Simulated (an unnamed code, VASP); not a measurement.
# Two plane-wave programs on Te2Mo

```xyz
3
Lattice="3.4839 0.0000 0.0000 -1.7419 3.0021 0.0000 0.0000 0.0000 17.5198" Properties=species:S:1:pos:R:3 pbc="T T T"
Te    0.0000    2.0014   15.7246
Te    0.0000    2.0014    1.7952
Mo    0.0000    0.0000    0.0000
```

Change from the starting cell: strain +0.0050 x Voigt [1, 0, 0, 0, 0, 0], atoms carried along.

Alike in both runs: task single point; functional LDA; k mesh 12 × 12 × 2; occupations gaussian, width 0.05 eV; no spin polarisation.

|  | VASP | unnamed code |
| --- | --- | --- |
| version | VASP 6.6.1 | unnamed code |
| potentials or method | VASP PAW LDA potentials, release 64 (Te, Mo_sv) | scalar-relativistic, plane waves, PAW |
| plane-wave cutoff (eV) | 520 | 420 |
| valence electrons in the cell | 26 | 46 |

```tsv
	VASP	unnamed code	unnamed code less VASP
gap on the k mesh at the Fermi level (eV)	1.22	1.22	-0.001
least direct gap on the mesh (eV)	1.22	1.22	-0.001
rms of the force components (eV/Å)	0.015	0.029	+0.0140
```

LDA's correlation is that of Perdew and Zunger in VASP and of Perdew and Wang (1992) in the unnamed code. Atom by atom the forces differ by 0.027 eV/Å (rms over components). VASP's potentials hold 26 valence electrons a cell and the unnamed code's 46, so a difference there can come from the potentials and not from the codes.

Neither program's run includes spin-orbit coupling.

Cost of the runs:

- unnamed code: 78 s of wall time on 1 thread of an AMD EPYC (Zen 3), started by `dft run input.yaml --threads 1 --pin off --max-ram 2560MiB --backend cpu --events-out ev --progress --plain --runs-dir out`.

Each time is that of a single run on a host shared with other jobs, which can slow it. A time includes anything else that the run computed. The unnamed code was a development build. These times show the scale of the cost.
